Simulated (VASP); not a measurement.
# Sc3SiSn (Pm-3m) in VASP: further runs

Sc3SiSn is run at these levels: PBE; tasks: single point.

Everything below comes from runs of VASP 6.6.1. Logs are shortened: lines on timing, memory, paths and dates and some standing lists are left out, and cuts for length are marked.

## Step 1: The cell of the first run

Symmetry: Pm-3m, No. 221, cubic system. Conventional cell: a = 4.704 Å, b = 4.704 Å, c = 4.704 Å, α = 90.00°, β = 90.00°, γ = 90.00°. Within 3.1 Å of Sc (site symmetry 4/mmm) lie 2 Si at 2.35 Å. Within 4.4 Å of Sn (site symmetry m-3m) lie 12 Sc at 3.33 Å and 8 Si at 4.07 Å. Si (site symmetry m-3m) has 6 Sc at 2.35 Å within 3.1 Å.

## Step 2: Single point, PBE

The input, INCAR:

```
SYSTEM = Sc3SiSn
PREC = Accurate
ENCUT = 500
EDIFF = 1E-6
ISMEAR = -1
SIGMA = 0.1
LREAL = .False.
LASPH = .True.
NELM = 120
ALGO = Normal
ISIF = 2
LWAVE = .False.
LCHARG = .False.
GGA = PE
NBANDS = 34
GGA_COMPAT = .False.
```

The input, KPOINTS:

```
Automatic mesh
0
Gamma
  4 4 4
  0 0 0
```

The input, POSCAR:

```
Sc3SiSn
1.0
    4.7037980000      0.0000000000      0.0000000000
    0.0000000000      4.7037980000      0.0000000000
    0.0000000000      0.0000000000      4.7037980000
Sc Sn Si
3 1 1
Direct
    0.0000000000      0.5000000000      0.5000000000
    0.5000000000      0.0000000000      0.5000000000
    0.5000000000      0.5000000000      0.0000000000
    0.0000000000      0.0000000000      0.0000000000
    0.5000000000      0.5000000000      0.5000000000
```

Potentials or basis: VASP PAW PBE potentials, release 64 (Sc_sv, Sn_d, Si).

On the command line:

```bash
$ cat potpaw_PBE.64/Sc_sv/POTCAR potpaw_PBE.64/Sn_d/POTCAR potpaw_PBE.64/Si/POTCAR > POTCAR
$ mpirun -np 1 vasp_std > vasp.out
```

OUTCAR:

```text
SYSTEM = Sc3SiSn
   PREC = Accurate
   ENCUT = 500
   EDIFF = 1E-6
   ISMEAR = -1
   LREAL = .False.
   LASPH = .True.
   NELM = 120
   ISIF = 2
   GGA = PE

 ion  position               nearest neighbor table
   1  0.000  0.500  0.500-   5 2.35   5 2.35   4 3.33   2 3.33   3 3.33   4 3.33   2 3.33   4 3.33
                             4 3.33   2 3.33   3 3.33   3 3.33   3 3.33   2 3.33
   2  0.500  0.000  0.500-   5 2.35   5 2.35   4 3.33   1 3.33   3 3.33   4 3.33   1 3.33   3 3.33
                             3 3.33   3 3.33   1 3.33   4 3.33   4 3.33   1 3.33
   3  0.500  0.500  0.000-   5 2.35   5 2.35   4 3.33   1 3.33   1 3.33   2 3.33   2 3.33   2 3.33
                             4 3.33   2 3.33   1 3.33   4 3.33   1 3.33   4 3.33
   4  0.000  0.000  0.000-   1 3.33   2 3.33   3 3.33   1 3.33   2 3.33   1 3.33   3 3.33   1 3.33
                             2 3.33   3 3.33   2 3.33   3 3.33
   5  0.500  0.500  0.500-   1 2.35   2 2.35   3 2.35   3 2.35   2 2.35   1 2.35

  LATTYP: Found a simple cubic cell.
 ALAT       =     4.7037980000

  Lattice vectors:

 A1 = (   4.7037980000,   0.0000000000,   0.0000000000)
 A2 = (   0.0000000000,   4.7037980000,   0.0000000000)
 A3 = (   0.0000000000,   0.0000000000,   4.7037980000)

Analysis of symmetry for initial positions (statically):
=====================================================================
 Subroutine PRICEL returns:
 Original cell was already a primitive cell.

 Routine SETGRP: Setting up the symmetry group for a
 simple cubic supercell.

 Subroutine GETGRP returns: Found 48 space group operations
 (whereof 48 operations were pure point group operations)
 out of a pool of 48 trial point group operations.

The static configuration has the point symmetry O_h .

Analysis of symmetry for dynamics (positions and initial velocities):
=====================================================================
 Subroutine PRICEL returns:
 Original cell was already a primitive cell.

 Routine SETGRP: Setting up the symmetry group for a
 simple cubic supercell.

 Subroutine GETGRP returns: Found 48 space group operations
 (whereof 48 operations were pure point group operations)
 out of a pool of 48 trial point group operations.

The dynamic configuration has the point symmetry O_h .

 Subroutine INISYM returns: Found 48 space group operations
 (whereof 48 operations are pure point group operations),
 and found     1 'primitive' translations

----------------------------------------------------------------------------------------

                                     Primitive cell

  volume of cell :     104.0749

  direct lattice vectors                    reciprocal lattice vectors
     4.703798000  0.000000000  0.000000000     0.212594163  0.000000000  0.000000000
     0.000000000  4.703798000  0.000000000     0.000000000  0.212594163  0.000000000
     0.000000000  0.000000000  4.703798000     0.000000000  0.000000000  0.212594163

  length of vectors
     4.703798000  4.703798000  4.703798000     0.212594163  0.212594163  0.212594163

  position of ions in fractional coordinates (direct lattice)
     0.000000000  0.500000000  0.500000000
     0.500000000  0.000000000  0.500000000
     0.500000000  0.500000000  0.000000000
     0.000000000  0.000000000  0.000000000
     0.500000000  0.500000000  0.500000000

  ion indices of the primitive-cell ions
   primitive index   ion index
                 1           1
                 2           2
                 3           3
                 4           4
                 5           5

----------------------------------------------------------------------------------------

 KPOINTS: Automatic mesh

Automatic generation of k-mesh.
 Grid dimensions read from file:
 generate k-points for:    4    4    4

 Generating k-lattice:

  Cartesian coordinates                     Fractional coordinates (reciprocal lattice)
     0.053148541  0.000000000  0.000000000     0.250000000  0.000000000  0.000000000
     0.000000000  0.053148541  0.000000000     0.000000000  0.250000000  0.000000000
     0.000000000  0.000000000  0.053148541     0.000000000  0.000000000  0.250000000

  Length of vectors
     0.053148541  0.053148541  0.053148541

  Shift w.r.t. Gamma in fractional coordinates (k-lattice)
     0.000000000  0.000000000  0.000000000

 Subroutine IBZKPT returns following result:
 ===========================================

 Found     10 irreducible k-points:

 Following reciprocal coordinates:
            Coordinates               Weight
  0.000000  0.000000  0.000000      1.000000
  0.250000  0.000000  0.000000      6.000000
  0.500000  0.000000  0.000000      3.000000
  0.250000  0.250000  0.000000     12.000000
  0.500000  0.250000  0.000000     12.000000
  0.500000  0.500000  0.000000      3.000000
  0.250000  0.250000  0.250000      8.000000
  0.500000  0.250000  0.250000     12.000000
  0.500000  0.500000  0.250000      6.000000
  0.500000  0.500000  0.500000      1.000000
   k-points           NKPTS =     10   k-points in BZ     NKDIM =     10   number of bands    NBANDS=     34
   number of dos      NEDOS =    301   number of ions     NIONS =      5
   total plane-waves  NPLWV =  46656
   dimension x,y,z NGX =    36 NGY =   36 NGZ =   36
   dimension x,y,z NGXF=    72 NGYF=   72 NGZF=   72
   ions per type =               3   1   1
   NGX,Y,Z   is equivalent  to a cutoff of  12.72, 12.72, 12.72 a.u.
   NGXF,Y,Z  is equivalent  to a cutoff of  25.45, 25.45, 25.45 a.u.
 SYSTEM =  Sc3SiSn
   PREC   = accura    normal or accurate (medium, high low for compatibility)
   ISTART =      0    job   : 0-new  1-cont  2-samecut
   ICHARG =      2    charge: 1-file 2-atom 10-const
   ISPIN  =      1    spin polarized calculation?
   LNONCOLLINEAR =      F non collinear calculations
   LSORBIT =      F    spin-orbit coupling
   LASPH  =      T    aspherical Exc in radial PAW
   ENCUT  =  500.0 eV  36.75 Ry    6.06 a.u.   8.58  8.58  8.58*2*pi/ulx,y,z
   NELM   =    120;   NELMIN=  2; NELMDL= -5     # of ELM steps
   EDIFF  = 0.1E-05   stopping-criterion for ELM
   LREAL  =      F    real-space projection
   EDIFFG = 0.1E-04   stopping-criterion for IOM
   NSW    =      0    number of steps for IOM
   IBRION =     -1    ionic relax: 0-MD 1-quasi-New 2-CG
   NFREE  =      0    steps in history (QN), initial steepest desc. (CG)
   ISIF   =      2    stress and relaxation
   ISYM   =      2    0-nonsym 1-usesym 2-fastsym
   POTIM  = 0.5000    time-step for ionic-motion
   TEBEG  =    0.0;   TEEND  =   0.0 temperature during run
   PSTRESS=    0.0 pullay stress
   NELECT =      51.0000    total number of electrons
   NUPDOWN=      -1.0000    fix difference up-down
   EMIN   =  10.00;   EMAX   =-10.00  energy-range for DOS
   EFERMI =   0.00;   METHOD = LEGACY
   ISMEAR =    -1;   SIGMA  =   0.10  broadening in eV -4-tet -1-fermi 0-gaus
   EFERMI_NEDOS =   21; number of points for ismear=-14 and -15
   IALGO  =     38    algorithm
   IMIX   =      4    mixing-type and parameters
     AMIX     =   0.40;   BMIX     =  1.00
     AMIX_MAG =   1.60;   BMIX_MAG =  1.00
  volume/ion in A,a.u.               =      20.81       140.47
  Fermi-wavevector in a.u.,A,eV,Ry     =   1.290673  2.439018 22.665086  1.665837
  Thomas-Fermi vector in A             =   2.422490
   LORBIT       =      0    0 simple, 1 ext, 2 COOP (PROOUT), +10 PAW based schemes
   GGA     = PE    functional components
   LHFCALC =     F    Hartree Fock is set to
   AEXX    =    0.0000 exact exchange contribution
   IVDW    =     0    specifies the selected vdW correction
   LEPSILON=     F    determine dielectric tensor
   LRPA    =     F    only Hartree local field effects (RPA)
 non-spin polarized calculation
  energy-cutoff  :      500.00
  volume of cell :      104.07
 maximum number of plane-waves:      2680
 NGX is ok and might be reduce to    36

 number of electron      50.9999973 magnetization

 Free energy of the ion-electron system (eV)
  ---------------------------------------------------
  ext. energy  EPLUGINS =         0.00000000
  ---------------------------------------------------
  free energy    TOTEN  =       -29.39815167 eV

  energy without entropy =      -29.34315393  energy(sigma->0) =      -29.37065280

 E-fermi :   6.1002     XC(G=0): -10.4718

 val. band max:        5.9334728240   @ k =   0.2500   0.0000   0.0000
 cond. band min:       6.1508700544   @ k =   0.5000   0.2500   0.0000
 fundamental gap:      0.2173972304
 Fermi energy:         6.1001709649

 k-point     1 :       0.0000    0.0000    0.0000
  band No.  band energies     occupation
      1     -43.0714      2.00000
      2     -43.0168      2.00000
      3     -43.0168      2.00000
      4     -21.8890      2.00000
      5     -21.8890      2.00000
      6     -21.8890      2.00000
[... 26 lines left out ...]
     33       8.4141      0.00000
     34       8.4646      0.00000

 k-point     2 :       0.2500    0.0000    0.0000
  band No.  band energies     occupation
      1     -43.0644      2.00000
      2     -43.0235      2.00000
      3     -43.0167      2.00000
      4     -21.8681      2.00000
      5     -21.8681      2.00000
      6     -21.8566      2.00000
[... 26 lines left out ...]
     33       8.7441      0.00000
     34       9.4270      0.00000

 k-point     3 :       0.5000    0.0000    0.0000
  band No.  band energies     occupation
      1     -43.0531      2.00000
      2     -43.0344      2.00000
      3     -43.0167      2.00000
      4     -21.8403      2.00000
      5     -21.8403      2.00000
      6     -21.7736      2.00000
[... 26 lines left out ...]
     33       8.4272      0.00000
     34       8.6503      0.00000
[... 186 lines left out ...]
 k-point     9 :       0.5000    0.5000    0.2500
  band No.  band energies     occupation
      1     -43.0345      2.00000
      2     -43.0342      2.00000
      3     -43.0342      2.00000
      4     -21.9897      2.00000
      5     -21.8531      2.00000
      6     -21.8217      2.00000
[... 26 lines left out ...]
     33       8.9335      0.00000
     34       8.9722      0.00000

 k-point    10 :       0.5000    0.5000    0.5000
  band No.  band energies     occupation
      1     -43.0341      2.00000
      2     -43.0341      2.00000
      3     -43.0341      2.00000
      4     -22.0438      2.00000
      5     -21.8523      2.00000
      6     -21.8523      2.00000
[... 26 lines left out ...]
     33       8.8806      0.00000
     34       8.8806      0.00000

------------------------ aborting loop because EDIFF is reached ----------------------------------------

  FORCE on cell =-STRESS in cart. coord.  units (eV):
  Direction    XX          YY          ZZ          XY          YZ          ZX
  --------------------------------------------------------------------------------------
  -------------------------------------------------------------------------------------
  Total        9.3837640      9.3837640      9.3837640      0.0000000      0.0000000     -0.0000000
  in kB      144.4580237    144.4580237    144.4580237      0.0000000      0.0000000     -0.0000000
  external PRESSURE =     144.4580237 kB  Pullay stress =       0.0000000 kB

 VOLUME and BASIS-vectors are now :
 -----------------------------------------------------------------------------
  energy-cutoff  :      500.00
  volume of cell :      104.07
      direct lattice vectors                 reciprocal lattice vectors
     4.703798000  0.000000000  0.000000000     0.212594163  0.000000000  0.000000000
     0.000000000  4.703798000  0.000000000     0.000000000  0.212594163  0.000000000
     0.000000000  0.000000000  4.703798000     0.000000000  0.000000000  0.212594163

 POSITION                                       TOTAL-FORCE (eV/Angst)
 -----------------------------------------------------------------------------------
      0.00000      2.35190      2.35190         0.000000      0.000000      0.000000
      2.35190      0.00000      2.35190         0.000000      0.000000      0.000000
      2.35190      2.35190      0.00000         0.000000      0.000000      0.000000
      0.00000      0.00000      0.00000         0.000000      0.000000      0.000000
      2.35190      2.35190      2.35190         0.000000      0.000000      0.000000
 -----------------------------------------------------------------------------------
    total drift:                                0.000000      0.000000      0.000000

  FREE ENERGIE OF THE ION-ELECTRON SYSTEM (eV)
  ---------------------------------------------------
  free  energy   TOTEN  =       -29.3981516656 eV

  energy  without entropy=      -29.3431539288  energy(sigma->0) =      -29.37065280
```

Wall time 36 s (1 thread of Intel Xeon 8481C, shared host); peak memory 0.21 GiB.

Results:

```
Free energy            : -29.3982 eV
Pressure               : 14.4 GPa
Band gap on the k mesh : zero (an odd number of electrons rules out a gap without spin polarisation)
```

Caveat: the cell stands under pressure; spin-orbit coupling is left out, which moves the levels of the heavy elements.

(Part 1 of 2 ends here.)

The gap in the log of VASP goes by the Fermi energy; the results here count the filled bands.